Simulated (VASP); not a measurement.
Runs of VASP 6.6.1 on SnTe. The structure is that of space group Fm-3m (No. 225), or close to it. The cells are those of the table. 

| level | spin | cell | cutoff (eV) | gap on the mesh (eV) | pressure (GPa) |
| --- | --- | --- | --- | --- | --- |
| r2SCAN | off | a = 4.601, b = 4.601, c = 4.510 Å, angles 60.7, 60.7, 58.7°, 2 atoms | 550 | 0.15 | -1.5 |
| r2SCAN | non-collinear, zero start, SOC | a = 4.579, b = 4.579, c = 4.510 Å, angles 60.5, 60.5, 59.0°, 2 atoms | 520 | - | -1.2 |
| PBE | off | a = 4.556, b = 4.556, c = 4.510 Å, angles 60.3, 60.3, 59.3°, 2 atoms | 500 | 0.05 | (a) |
| PBE | off | a = 4.579, b = 4.579, c = 4.510 Å, angles 60.5, 60.5, 59.0°, 2 atoms | 500 | 0.05 | -0.5 |
| r2SCAN | off | a = 4.579, b = 4.579, c = 4.510 Å, angles 60.5, 60.5, 59.0°, 2 atoms | 550 | (b) | -1.2 |

Alike in all rows: task single point; potentials or basis VASP PAW PBE potentials, release 64 (Sn_d, Te); k mesh 8 × 8 × 8; smearing fermi-dirac 0.02 eV.

Task: Estimate the missing entries.

Result: (a) -0.2; (b) 0.16.

Caveats: semilocal functionals underestimate gaps, and a narrow one can read as zero (at least some runs); spin-orbit coupling is left out, which moves the levels of the heavy elements (at least some runs); the PAW data sets were made with another functional, which shifts forces and pressure a little (at least some runs).

A k mesh can miss the band edges, and rows without SOC leave out spin-orbit coupling on Sn, Te.

Wall times with 2 atoms in the input: PBE single point (2 runs), 1.9 to 2 min each; r2SCAN single point (2 runs), 3.1 to 3.2 min each; r2SCAN single point with spin-orbit coupling, 32 min. They ran on one MPI rank of various Intel Xeon processors. Launch command of the longest: `mpirun -np 1 vasp_ncl > vasp.out`. The times give a sense of scale, and aren't a controlled comparison. The hosts were shared with other jobs.
